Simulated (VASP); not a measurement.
# Cd3CuO: single point with PBE

Cd3CuO:

```
CELL_PARAMETERS angstrom
3.13960 0.00000 0.00000
0.00000 6.27920 0.00000
0.00000 0.00000 8.69727
ATOMIC_POSITIONS crystal
Cd 0.50000 0.25000 0.41578
Cd 0.50000 0.75000 0.41578
Cd 0.00000 0.00000 0.06585
Cd 0.00000 0.50000 0.06585
Cd 0.00000 0.50000 0.66378
Cd 0.00000 0.00000 0.66378
Cu 0.50000 0.25000 0.85377
Cu 0.50000 0.75000 0.85377
O 0.50000 0.25000 0.16101
O 0.50000 0.75000 0.16101
```

| Item | Value |
| --- | --- |
| Program | VASP 6.6.1 |
| Task | single point |
| Functional | PBE |
| Potentials or basis | VASP PAW PBE potentials, release 64 (Cd, Cu, O) |
| Cutoff | 520 eV |
| k mesh | 8 × 4 × 4 |
| Occupations | gaussian, width 0.2 eV |
| Spin | no spin polarisation |
| Dipole correction | no |
| Further INCAR settings | ALGO = Normal; EDIFF = 1e-06; NBANDS = 64 |

```yaml
Pressure: 0.8 GPa
Largest_force: 0.128 eV/Å
Band_gap_on_the_k_mesh: zero (bands 53 and 54 overlap by 2.97 eV)
```

Forces on the atoms (eV/Å):
```
Cd   0.000  0.000  0.128
Cd   0.000  0.000  0.128
Cd   0.000  0.000 -0.068
Cd   0.000  0.000 -0.068
Cd   0.000  0.000 -0.017
Cd   0.000  0.000 -0.017
Cu   0.000  0.000 -0.011
Cu   0.000  0.000 -0.011
O    0.000  0.000 -0.032
O    0.000  0.000 -0.032
```

Stress tensor (GPa, compression positive):
```
1.07 0.00 0.00
0.00 1.07 0.00
0.00 0.00 0.13
```

Levels at points of the mesh, in eV from the Fermi level:
```
           k point  band 49  band 50  band 51  band 52  band 53  band 54  band 55  band 56  band 57  band 58
(0.00, 0.00, 0.00)    -2.30    -2.30    -2.04    -1.94    -1.77    -1.61     0.71     1.38     2.77     2.90
(0.50, 0.00, 0.00)    -2.04    -1.77    -1.61     0.27     0.27     0.71     1.38     1.82     2.10     2.40
(0.00, 0.50, 0.00)    -1.98    -1.98    -1.79    -1.79    -0.98    -0.98     2.05     2.05     3.72     3.72
(0.50, 0.50, 0.00)    -1.56    -1.56    -1.55    -1.55    -0.32    -0.32     1.09     1.09     2.94     2.94
(0.00, 0.00, 0.50)    -2.28    -2.28    -2.22    -1.61    -1.11    -0.51    -0.44     0.92     2.29     3.26
(0.50, 0.00, 0.50)    -2.22    -1.61    -1.11    -0.51    -0.02    -0.02     1.93     2.29     2.29     2.29
(0.00, 0.50, 0.50)    -2.59    -2.59    -1.98    -1.98     0.65     0.65     1.86     1.86     2.12     2.12
(0.50, 0.50, 0.50)    -1.91    -1.91    -1.63    -1.63     0.26     0.26     0.48     0.48     2.93     2.93
```

It took 5.5 min on 1 thread of AMD EPYC 9R45 96-Core Processor (Zen 5), with other jobs on the host, peak memory 0.48 GiB.

With open d or f shells a metallic result of PBE can be an artefact of self-interaction; +U or a hybrid may open a gap.
